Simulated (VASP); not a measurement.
Here is a VASP 6.6.1 calculation.

Contents of INCAR:

```
SYSTEM = Mg32S31
PREC     = Accurate       ! precision mode
ENCUT    = 400            ! plane-wave cutoff, eV
EDIFF    = 1E-6           ! SCF threshold, eV
ISMEAR   = -1             ! smearing method
SIGMA    = 0.05           ! smearing width, eV
LREAL    = Auto         
LASPH    = .TRUE.         ! aspherical terms in the spheres
NELM     = 120            ! most SCF steps
ALGO     = Normal         ! electronic algorithm
ISIF     = 2              ! what is computed and relaxed
LWAVE    = .FALSE.        ! write WAVECAR
LCHARG   = .TRUE.         ! write CHGCAR
GGA      = PS             ! functional
LELF     = .TRUE.         ! ELF
LVHAR    = .TRUE.       
NBANDS   = 162            ! bands
NELECT   = 248.0        
ISYM     = -1           
GGA_COMPAT= .FALSE.
```

File KPOINTS:

```
explicit points
1
Reciprocal
  0.25000000   0.25000000   0.25000000 1
```

Contents of POSCAR:

```
Mg32S31
1.0
   10.3639610000      0.0000000000      0.0000000000
    0.0000000000     10.3639610000      0.0000000000
    0.0000000000      0.0000000000     10.3639610000
S Mg
31 32
Direct
    0.2502580000      0.0001720000      0.9993580000
    0.2502520000      0.0001960000      0.4993430000
    0.2502630000      0.5001740000      0.9993590000
    0.7502390000      0.0001710000      0.9993470000
    0.7502720000      0.0001950000      0.4993860000
    0.7502710000      0.5001740000      0.9993830000
    0.7502620000      0.5001990000      0.4993550000
    0.0015770000      0.2514950000      0.9993990000
    0.0061530000      0.2560790000      0.4993900000
    0.0016430000      0.7488300000      0.9993170000
    0.0058950000      0.7445690000      0.4993620000
    0.4989630000      0.2515070000      0.9993460000
    0.4946120000      0.2558300000      0.4993240000
    0.4989660000      0.7488390000      0.9992970000
    0.4944250000      0.7443510000      0.4992630000
    0.0015780000      0.0002270000      0.2506530000
    0.0015950000      0.0002320000      0.7480280000
    0.0061530000      0.5002360000      0.2552230000
    0.0058850000      0.5001910000      0.7437340000
    0.4989640000      0.0001700000      0.2506970000
    0.4989200000      0.0001190000      0.7480410000
    0.4946410000      0.5001990000      0.2549810000
    0.4943730000      0.5001030000      0.7434480000
    0.2503310000      0.2560660000      0.2552220000
    0.2503090000      0.2557890000      0.7437600000
    0.2502800000      0.7445910000      0.2549620000
    0.2502050000      0.7443080000      0.7434640000
    0.7503250000      0.2514820000      0.2506500000
    0.7502620000      0.2515520000      0.7479790000
    0.7503120000      0.7488320000      0.2506750000
    0.7502080000      0.7488710000      0.7480340000
    0.9993240000      0.0001770000      0.9993640000
    0.9987580000      0.0001190000      0.4993370000
    0.9987840000      0.5001720000      0.9992650000
    0.9819580000      0.5002010000      0.4993550000
    0.5011730000      0.0001540000      0.9993450000
    0.5017820000      0.0003170000      0.4993780000
    0.5017470000      0.5001910000      0.9993720000
    0.5185880000      0.5002180000      0.4993940000
    0.2502630000      0.2486860000      0.9992270000
    0.2502930000      0.2318690000      0.4993430000
    0.2503100000      0.7517210000      0.9993960000
    0.2503120000      0.7685580000      0.4993230000
    0.7502820000      0.2492260000      0.9993470000
    0.7502430000      0.2487150000      0.4993180000
    0.7502860000      0.7510890000      0.9993670000
    0.7503540000      0.7516580000      0.4993370000
    0.2502550000      0.0002000000      0.2478590000
    0.2502900000      0.0002670000      0.7508490000
    0.2502590000      0.5002010000      0.2310060000
    0.2502580000      0.5002390000      0.7676870000
    0.7503010000      0.0001920000      0.2484490000
    0.7502680000      0.0001910000      0.7502910000
    0.7501340000      0.5001540000      0.2478760000
    0.7503610000      0.5002360000      0.7508720000
    0.9997850000      0.2496960000      0.2488220000
    0.9997020000      0.2495980000      0.7499550000
    0.9997250000      0.7507980000      0.2487460000
    0.9996520000      0.7507950000      0.7499340000
    0.5008780000      0.2496150000      0.2487490000
    0.5008770000      0.2495590000      0.7499290000
    0.5008460000      0.7507790000      0.2487320000
    0.5007850000      0.7507190000      0.7498320000
```

Potentials or basis: VASP PAW PBE potentials, release 64 (S, Mg).

Run with:

```bash
$ cat potpaw_PBE.64/S/POTCAR potpaw_PBE.64/Mg/POTCAR > POTCAR
$ mpirun -np 1 vasp_std > vasp.out
```

Q: What does it give for the largest force?

A: 0.009 eV/Å.

Forces in eV/Å, atoms in the order of the input:
```
S    0.000  0.002 -0.001
S    0.000  0.002  0.000
S    0.001  0.001 -0.002
S    0.001  0.000  0.000
S    0.000  0.000 -0.002
S    0.000  0.000 -0.002
S    0.001 -0.001 -0.001
S    0.001  0.000 -0.002
S    0.003  0.002 -0.002
S    0.000  0.000  0.001
S    0.001  0.001 -0.001
S   -0.002  0.001  0.000
S    0.002  0.000  0.001
S   -0.001  0.001  0.000
S   -0.003 -0.003  0.004
S    0.001  0.000  0.001
S    0.002 -0.002 -0.001
S    0.002 -0.002  0.002
S    0.000  0.000  0.000
S   -0.003  0.002  0.001
S    0.002  0.002 -0.001
S   -0.001  0.000  0.000
S   -0.002  0.005 -0.001
S   -0.003  0.002  0.000
S   -0.002  0.001 -0.002
S   -0.001  0.001  0.000
S    0.004  0.000 -0.003
S   -0.001  0.002  0.001
S    0.000  0.000  0.000
S   -0.001  0.000  0.001
S    0.001  0.000  0.000
Mg   0.000  0.001  0.001
Mg   0.005  0.000  0.001
Mg   0.003 -0.001  0.001
Mg  -0.007  0.000 -0.002
Mg   0.001  0.000  0.001
Mg  -0.003 -0.001 -0.001
Mg  -0.001 -0.001  0.001
Mg   0.005  0.000 -0.002
Mg   0.000  0.003  0.002
Mg  -0.002 -0.008  0.002
Mg   0.000 -0.006  0.002
Mg  -0.001  0.005  0.001
Mg   0.001  0.000  0.000
Mg  -0.001  0.003  0.000
Mg   0.000  0.003 -0.001
Mg   0.000 -0.002  0.002
Mg   0.000 -0.003  0.003
Mg  -0.001  0.000 -0.003
Mg   0.000 -0.001 -0.005
Mg   0.000 -0.003  0.008
Mg  -0.001  0.000 -0.003
Mg   0.000  0.000  0.002
Mg   0.001  0.000  0.002
Mg   0.000 -0.001 -0.003
Mg  -0.003 -0.002 -0.002
Mg  -0.002 -0.001  0.002
Mg  -0.003  0.002 -0.002
Mg  -0.001  0.002  0.001
Mg   0.002 -0.002 -0.002
Mg   0.002 -0.001  0.001
Mg   0.002  0.001 -0.002
Mg   0.002  0.000  0.002
```

Caveat: the cell carries a net charge on a neutralising background, which shifts energy and pressure; the PAW data sets were made with another functional, which shifts forces and pressure a little.

Run time: the PBEsol single point behind this (63 atoms in its input) took 4.6 min (wall time) on one MPI rank of AMD EPYC 9R45 (Zen 5). The host was shared with other jobs.
